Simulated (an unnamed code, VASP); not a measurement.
TiAl3 in VASP and in the unnamed code

The input INCAR:

```
SYSTEM = TiAl3
PREC = Accurate
ENCUT = 500
EDIFF = 1E-6
ISMEAR = 0
SIGMA = 0.05
LREAL = .False.
LASPH = .True.
NELM = 120
ALGO = Normal
ISIF = 2
LWAVE = .False.
LCHARG = .True.
GGA = PS
LELF = .True.
LVHAR = .True.
NBANDS = 18
GGA_COMPAT = .False.
```

Contents of KPOINTS:

```
regular mesh
0
Gamma
  7 5 5
  0 0 0
```

Contents of POSCAR:

```
TiAl3
1.0
    2.8396770000      0.0000000000      0.0000000000
    0.0000000000      4.6812640000      0.0000000000
    0.0000000000      0.0000000000      4.9007420000
Ti Al
1 3
Direct
    0.0000000000      0.5000000000      0.1659160000
    0.5000000000      0.5000000000      0.6672710000
    0.5000000000      0.0000000000      0.3309120000
    0.0000000000      0.0000000000      0.8359000000
```

Input for the unnamed code:

```yaml
crystal:
  lattice:
    - [2.839677, 0.0, 0.0]
    - [0.0, 4.681264, 0.0]
    - [0.0, 0.0, 4.900742]
  atoms:
    - { symbol: Ti, position: [0.0, 0.5, 0.165916] }
    - { symbol: Al, position: [0.5, 0.5, 0.667271] }
    - { symbol: Al, position: [0.5, 0.0, 0.330912] }
    - { symbol: Al, position: [0.0, 0.0, 0.8359] }
basis:
  ecutwfc: 420
kpoints:
  mp_grid: { grid: [7, 5, 5] }
hamiltonian:
  xc: pbesol
scf:
  occupations: { method: gaussian, width: 0.05 }
output:
  forces: true
  stress: true
  eigenvalues: true
```

Alike in both runs: task single point; functional PBEsol; k mesh 7 × 5 × 5; occupations gaussian, width 0.05 eV; no spin polarisation.

|  | VASP | unnamed code |
| --- | --- | --- |
| version | VASP 6.6.1 | unnamed code |
| potentials or method | VASP PAW PBE potentials, release 64 (Ti_sv, Al) | scalar-relativistic, plane waves, PAW |
| plane-wave cutoff (eV) | 500 | 420 |
| valence electrons in the cell | 21 | 21 |

|  | VASP | unnamed code | unnamed code less VASP |
| --- | --- | --- | --- |
| gap on the k mesh at the Fermi level (eV) | none | none | - |
| pressure (GPa) | -2.4 | -2.5 | -0.07 |
| traceless stress, the component that is largest in VASP (GPa) | 0.73 | 0.73 | -0.001 |
| rms of the force components (eV/Å) | 0.012 | 0.013 | +0.0003 |

VASP's potentials were made for PBE, not for PBEsol. Atom by atom the forces differ by 0.001 eV/Å (rms over components). A gap of «none» marks a metal or a gap that the smearing closes. The functional is the same, so the differences come from potentials, cutoffs and numerics.

Run times:

|  | VASP | unnamed code |
| --- | --- | --- |
| wall time | not given | 3.5 s |
| run on | 1 core | 1 thread |
| processor | Intel Xeon 6975P-C (Granite Rapids) | virtual AMD Turin (Zen 5) |
| launch command | `mpirun -np 1 vasp_std > vasp.out` | `dft run input.yaml --threads 1 --pin off --max-ram 2560MiB --backend cpu --events-out ev --progress --plain --runs-dir out` |

Each run was timed once on a shared host, so it is rough. A run may also have computed things that aren't shown. The unnamed code was a development build.
